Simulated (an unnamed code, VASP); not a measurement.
CdSnO2: VASP beside the unnamed code

```
Cd Sn O
1.0
     4.02105    0.00000    0.00000
     0.00000    4.02105    0.00000
     0.00000    0.00000    4.54172
Cd Sn O
1 1 2
Direct
  0.00000 0.00000 0.10874
  0.50000 0.50000 0.68110
  0.50000 0.00000 0.89548
  0.00000 0.50000 0.89548
```

Alike in both runs: task relaxation of cell and atoms; functional PBE; k mesh 8 × 8 × 6; occupations gaussian, width 0.02 eV; no spin polarisation.

|  | VASP | unnamed code |
| --- | --- | --- |
| version | VASP 6.6.1 | unnamed code |
| potentials or method | VASP PAW PBE potentials, release 64 (Cd, Sn_d, O) | scalar-relativistic, plane waves, PAW |
| plane-wave cutoff (eV) | 600 | 420 |
| valence electrons in the cell | 38 | 46 |

The unnamed code gave:

```
gap on the k mesh at the Fermi level, each at its own relaxed structure (eV)  : 0.87
relaxed volume (Å³/atom)                                                      : 19.05
relaxed length of the cell vector where the two differ most in proportion (Å) : 4.710
```

Problem. What did VASP give for the same quantities?

Solution. gap on the k mesh at the Fermi level, each at its own relaxed structure (eV): 0.81; relaxed volume (Å³/atom): 18.90; relaxed length of the cell vector where the two differ most in proportion (Å): 4.668.

VASP's potentials hold 38 valence electrons a cell and the unnamed code's 46, so a difference there can come from the potentials and not from the codes.

Time and hardware:

|  | VASP | unnamed code |
| --- | --- | --- |
| wall time | not given | 159 s |
| run on | 1 core | 1 thread |
| processor | Intel Xeon 8259CL | Intel Xeon Platinum 8259CL (Skylake/Cascade Lake) |
| launch command | `mpirun -np 1 vasp_std > vasp.out` | `dft run input.yaml --threads 1 --pin off --max-ram 2560MiB --backend cpu --events-out ev --progress --plain --runs-dir out` |

Each time is that of a single run on a host shared with other jobs, which can slow it. The unnamed code's time covers its whole relaxation, of 8 steps. The unnamed code was a development build.
